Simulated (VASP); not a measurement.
Runs of VASP 6.6.1 on Ga3Ir2. The structure is that of space group Pm-3m (No. 221), or close to it. The cells are those of the table. The cell was generated, and may not be a known phase.

```tsv
task	spin	cell	k mesh	cutoff (eV)	gap on the mesh (eV)	pressure (GPa)
relaxation of cell and atoms	off	relaxed from a = 4.507 Å, 5 atoms	4 × 4 × 4	600	none	-0.2
single point	collinear	a = 4.688 Å, 5 atoms	4 × 4 × 4	520	none	0.0
relaxation of cell and atoms	off	relaxed from a = 4.688 Å, 5 atoms	8 × 8 × 8	600	none	0.1
single point	off	a = 4.507 Å, 5 atoms	4 × 4 × 4	520	none	14.9
single point	off	a = 4.686 Å, 5 atoms	8 × 8 × 8	520	none	(a)
single point	off	a = 4.688 Å, 5 atoms	4 × 4 × 4	520	none	0.0
```

Alike in all rows: level PBE; potentials or basis VASP PAW PBE potentials, release 64 (Ga_d, Ir); smearing gaussian 0.1 eV.

Estimate the missing entries.

(a) 0.2.

Caveats: spin-orbit coupling is left out, which moves the levels of the heavy elements; the relaxation stopped at its first step, so nothing moved (at least some runs); the cell stands under pressure (at least some runs).

A k mesh can miss the band edges, and the runs leave out spin-orbit coupling on Ga, Ir.

A gap of «none» marks levels without a gap at the run's occupations.

Wall times with 5 atoms in the input: PBE single point (4 runs), 44 s to 3.4 min each; PBE cell relaxation (2 runs), 3.2 to 4 min each. They ran on one MPI rank of Intel Xeon Platinum 8375C (Ice Lake). Launch command: `mpirun -np 1 vasp_std > vasp.out`. Each time covers all that its run computed. The hosts were shared, so the times are rough.
